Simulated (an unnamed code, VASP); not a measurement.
**Two plane-wave programs on Al16HRu16**

```xyz
33
Lattice="0.0000 6.0069 6.0069 6.0069 0.0000 6.0069 6.0069 6.0069 0.0000" Properties=species:S:1:pos:R:3 pbc="T T T"
Al   -0.0076   -0.0040    0.0051
Al    3.0037    2.9917    2.9816
Al    3.0037    2.9917    0.0222
Al    5.9993    6.0028    2.9986
Al    2.9958    0.0010    3.0040
Al    5.9943    3.0063    6.0016
Al    5.9938    2.9991    3.0042
Al    8.9955    6.0075    6.0018
Al   -0.0126    3.0063    3.0091
Al    2.9958    6.0079    6.0067
Al    2.9886    6.0075    3.0088
Al    5.9938    9.0060    6.0064
Al    2.9910    3.0046    6.0524
Al    5.9731    6.0294    9.2284
Al    5.9731    6.0294    5.7892
Al    8.9979    9.0115    8.9652
Ru    1.4872    1.5036    1.5019
Ru    4.4717    4.4846    4.4904
Ru    4.4918    4.5081    1.5019
Ru    7.5176    7.5304    4.4903
Ru    4.4671    1.5277    4.5321
Ru    7.4945    4.5076    7.5087
Ru    7.5183    4.4836    4.4885
Ru   10.5091    7.5000    7.5088
Ru    1.5114    4.4836    4.5221
Ru    4.5203    7.4819    7.5088
Ru    4.4671    7.5346    4.4786
Ru    7.4999   10.5091    7.5088
Ru    4.5409    4.5511    7.5087
Ru    7.5176    7.5304   10.5272
Ru    7.4517    7.4624    7.5088
Ru   10.4786   10.4915   10.5271
H     6.2943    5.7079    7.5086
```

Alike in both runs: task single point; functional PBE; k mesh 4 × 4 × 4; occupations methfessel-paxton of order 1, width 0.1 eV; no spin polarisation.

|  | VASP | unnamed code |
| --- | --- | --- |
| version | VASP 6.6.1 | unnamed code |
| potentials or method | VASP PAW PBE potentials, release 64 (Al, Ru_pv, H) | plane-wave PAW DFT |
| plane-wave cutoff (eV) | 520 | 420 |
| valence electrons in the cell | 273 | 305 |

|  | VASP | unnamed code | unnamed code less VASP |
| --- | --- | --- | --- |
| rms of the force components (eV/Å) | 0.019 | 0.019 | -0.0002 |

VASP's potentials hold 273 valence electrons a cell and the unnamed code's 305, so a difference there can come from the potentials and not from the codes.

Run times:

- unnamed code: 33 s of wall time on 8 threads of an Intel Xeon Platinum 8488C (Sapphire Rapids), started by `dft run input.yaml --threads 8 --pin off --max-ram 18841MiB --backend cpu --events-out ev --progress --plain --runs-dir out`.

Each run was timed once on a shared host, so it is rough. A time includes anything else that the run computed. The unnamed code was a development build. These times show the scale of the cost.
